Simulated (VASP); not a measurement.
# NaB (Fm-3m) in VASP: single point with PBEsol

Aim: the single point of NaB with PBEsol.

All numbers are computed with VASP 6.6.1; they aren't measurements. Logs are shortened: lines on timing, memory, paths and dates and some standing lists are left out, and cuts for length are marked.

## (1) The cell of the first run

The structure is cubic, space group Fm-3m (No. 225). Conventional cell: a = 5.368 Å, b = 5.368 Å, c = 5.368 Å, α = 90.00°, β = 90.00°, γ = 90.00°. Within 3.5 Å of Na (site symmetry m-3m) lie 6 B at 2.68 Å. B (site symmetry m-3m) has 6 Na at 2.68 Å within 3.5 Å.

## (2) Single point, PBEsol

The input, INCAR:

```
SYSTEM = NaB
ALGO     = Normal         ! electronic algorithm
EDIFF    = 1E-6           ! SCF threshold, eV
ENCUT    = 500            ! plane-wave cutoff, eV
GGA      = PS             ! functional
GGA_COMPAT= .FALSE.      
ISIF     = 2              ! what is computed and relaxed
ISMEAR   = 0              ! smearing method
LASPH    = .TRUE.         ! aspherical terms in the spheres
LCHARG   = .FALSE.        ! write CHGCAR
LREAL    = .FALSE.        ! projectors in reciprocal space
LWAVE    = .FALSE.        ! write WAVECAR
NBANDS   = 12             ! bands
NELM     = 120            ! most SCF steps
PREC     = Accurate       ! precision mode
SIGMA    = 0.15           ! smearing width, eV
```

The input, KPOINTS:

```
k-points
0
G
  16 16 16
  0 0 0
```

The input, POSCAR:

```
NaB
1.0
    0.0000000000      2.6838690000      2.6838690000
    2.6838690000      0.0000000000      2.6838690000
    2.6838690000      2.6838690000      0.0000000000
Na B
1 1
Direct
    0.0000000000      0.0000000000      0.0000000000
    0.5000000000      0.5000000000      0.5000000000
```

Potentials or basis: VASP PAW PBE potentials, release 64 (Na_pv, B).

Started as:

```bash
$ cat potpaw_PBE.64/Na_pv/POTCAR potpaw_PBE.64/B/POTCAR > POTCAR
$ mpirun -np 1 vasp_std > vasp.out
```

OUTCAR:

```text
SYSTEM = NaB
   EDIFF = 1E-6
   ENCUT = 500
   GGA = PS
   ISIF = 2
   ISMEAR = 0
   LASPH = .TRUE.
   LREAL = .FALSE.
   NELM = 120
   PREC = Accurate

 ion  position               nearest neighbor table
   1  0.000  0.000  0.000-
   2  0.500  0.500  0.500-

  LATTYP: Found a face centered cubic cell.
 ALAT       =     5.3677380000

  Lattice vectors:

 A1 = (   0.0000000000,   2.6838690000,   2.6838690000)
 A2 = (   2.6838690000,   0.0000000000,   2.6838690000)
 A3 = (   2.6838690000,   2.6838690000,   0.0000000000)

Analysis of symmetry for initial positions (statically):
=====================================================================
 Subroutine PRICEL returns:
 Original cell was already a primitive cell.

 Routine SETGRP: Setting up the symmetry group for a
 face centered cubic supercell.

 Subroutine GETGRP returns: Found 48 space group operations
 (whereof 48 operations were pure point group operations)
 out of a pool of 48 trial point group operations.

The static configuration has the point symmetry O_h .

Analysis of symmetry for dynamics (positions and initial velocities):
=====================================================================
 Subroutine PRICEL returns:
 Original cell was already a primitive cell.

 Routine SETGRP: Setting up the symmetry group for a
 face centered cubic supercell.

 Subroutine GETGRP returns: Found 48 space group operations
 (whereof 48 operations were pure point group operations)
 out of a pool of 48 trial point group operations.

The dynamic configuration has the point symmetry O_h .

 Subroutine INISYM returns: Found 48 space group operations
 (whereof 48 operations are pure point group operations),
 and found     1 'primitive' translations

----------------------------------------------------------------------------------------

                                     Primitive cell

  volume of cell :      38.6646

  direct lattice vectors                    reciprocal lattice vectors
     0.000000000  2.683869000  2.683869000    -0.186298214  0.186298214  0.186298214
     2.683869000  0.000000000  2.683869000     0.186298214 -0.186298214  0.186298214
     2.683869000  2.683869000  0.000000000     0.186298214  0.186298214 -0.186298214

  length of vectors
     3.795563939  3.795563939  3.795563939     0.322677971  0.322677971  0.322677971

  position of ions in fractional coordinates (direct lattice)
     0.000000000  0.000000000  0.000000000
     0.500000000  0.500000000  0.500000000

  ion indices of the primitive-cell ions
[... 85 lines left out ...]
   PSTRESS=    0.0 pullay stress
   NELECT =      10.0000    total number of electrons
   NUPDOWN=      -1.0000    fix difference up-down
   EMIN   =  10.00;   EMAX   =-10.00  energy-range for DOS
   EFERMI =   0.00;   METHOD = LEGACY
   ISMEAR =     0;   SIGMA  =   0.15  broadening in eV -4-tet -1-fermi 0-gaus
   EFERMI_NEDOS =   21; number of points for ismear=-14 and -15
   IALGO  =     38    algorithm
   IMIX   =      4    mixing-type and parameters
     AMIX     =   0.40;   BMIX     =  1.00
     AMIX_MAG =   1.60;   BMIX_MAG =  1.00
  volume/ion in A,a.u.               =      19.33       130.46
  Fermi-wavevector in a.u.,A,eV,Ry     =   1.043046  1.971071 14.802394  1.087945
  Thomas-Fermi vector in A             =   2.177738
   LORBIT       =      0    0 simple, 1 ext, 2 COOP (PROOUT), +10 PAW based schemes
   GGA     = PS    functional components
   LHFCALC =     F    Hartree Fock is set to
   AEXX    =    0.0000 exact exchange contribution
   IVDW    =     0    specifies the selected vdW correction
   LEPSILON=     F    determine dielectric tensor
   LRPA    =     F    only Hartree local field effects (RPA)
 non-spin polarized calculation
 Gauss-broadening in eV      SIGMA  =   0.15
  energy-cutoff  :      500.00
  volume of cell :       38.66
 maximum number of plane-waves:       995
   NGX = 13   NGY = 13   NGZ = 13

 number of electron      10.0000000 magnetization

 number of electron       9.9999996 magnetization

 Free energy of the ion-electron system (eV)
  ---------------------------------------------------
  ext. energy  EPLUGINS =         0.00000000
  ---------------------------------------------------
  free energy    TOTEN  =        -4.58115426 eV

  energy without entropy =       -4.56843613  energy(sigma->0) =       -4.57479519

 E-fermi :   0.7111     XC(G=0):  -8.4167

 val. band max:        0.7039551497   @ k =   0.3125   0.1250   0.0000
 cond. band min:       0.7289406266   @ k =   0.3750   0.2500   0.1250
 fundamental gap:      0.0249854768
 Fermi energy:         0.7110723719

 k-point     1 :       0.0000    0.0000    0.0000
  band No.  band energies     occupation
      1     -22.1732      2.00000
      2     -22.1732      2.00000
      3     -22.1732      2.00000
      4      -6.4482      2.00000
      5       3.1210      0.00000
      6       3.1210      0.00000
      7       3.1210      0.00000
      8       8.1293      0.00000
      9      10.8529      0.00000
     10      10.8529      0.00000
     11      10.8529      0.00000
     12      13.0666      0.00000
[... 331 lines left out ...]
 k-point    24 :      -0.0625    0.0625    0.0000
  band No.  band energies     occupation
      1     -22.1771      2.00000
      2     -22.1743      2.00000
      3     -22.1733      2.00000
      4      -6.3211      2.00000
      5       2.6874      0.00000
      6       2.9675      0.00000
      7       3.0828      0.00000
      8       8.4138      0.00000
      9      10.1236      0.00000
     10      11.0147      0.00000
     11      11.1399      0.00000
     12      13.7195      0.00000

 [... further k-points ...]

------------------------ aborting loop because EDIFF is reached ----------------------------------------

  FORCE on cell =-STRESS in cart. coord.  units (eV):
  Direction    XX          YY          ZZ          XY          YZ          ZX
  --------------------------------------------------------------------------------------
  -------------------------------------------------------------------------------------
  Total       -0.2171870     -0.2171870     -0.2171870     -0.0000000      0.0000000      0.0000000
  in kB       -8.9997524     -8.9997524     -8.9997524     -0.0000000      0.0000000      0.0000000
  external PRESSURE =      -8.9997524 kB  Pullay stress =       0.0000000 kB

 VOLUME and BASIS-vectors are now :
 -----------------------------------------------------------------------------
  energy-cutoff  :      500.00
  volume of cell :       38.66
      direct lattice vectors                 reciprocal lattice vectors
     0.000000000  2.683869000  2.683869000    -0.186298214  0.186298214  0.186298214
     2.683869000  0.000000000  2.683869000     0.186298214 -0.186298214  0.186298214
     2.683869000  2.683869000  0.000000000     0.186298214  0.186298214 -0.186298214

 POSITION                                       TOTAL-FORCE (eV/Angst)
 -----------------------------------------------------------------------------------
      0.00000      0.00000      0.00000        -0.000000      0.000000     -0.000000
      2.68387      2.68387      2.68387         0.000000     -0.000000      0.000000
 -----------------------------------------------------------------------------------
    total drift:                               -0.000000      0.000000      0.000000

  FREE ENERGIE OF THE ION-ELECTRON SYSTEM (eV)
  ---------------------------------------------------
  free  energy   TOTEN  =        -4.5811542631 eV

  energy  without entropy=       -4.5684361252  energy(sigma->0) =       -4.57479519
```

It took 39 s on 1 thread of Intel Xeon 8481C, shared host; peak memory 0.19 GiB.

Results:

```
Free energy            : -4.5812 eV
Pressure               : -0.9 GPa
Band gap on the k mesh : zero (bands 5 and 6 overlap by 3.10 eV)
```

Levels at points of the mesh, in eV from the Fermi level:
| k point | band 3 | band 4 | band 5 | band 6 | band 7 | band 8 |
| --- | --- | --- | --- | --- | --- | --- |
| (0.00, 0.00, 0.00) | -22.88 | -7.16 | 2.41 | 2.41 | 2.41 | 7.42 |
| (0.50, 0.00, 0.00) | -22.89 | -5.22 | -1.97 | 1.79 | 1.79 | 6.96 |
| (0.50, 0.50, 0.00) | -22.90 | -4.72 | -1.47 | 0.99 | 0.99 | 5.95 |

Caveat: the PAW data sets were made with another functional, which shifts forces and pressure a little.

The gap in the log of VASP goes by the Fermi energy; the results here count the filled bands.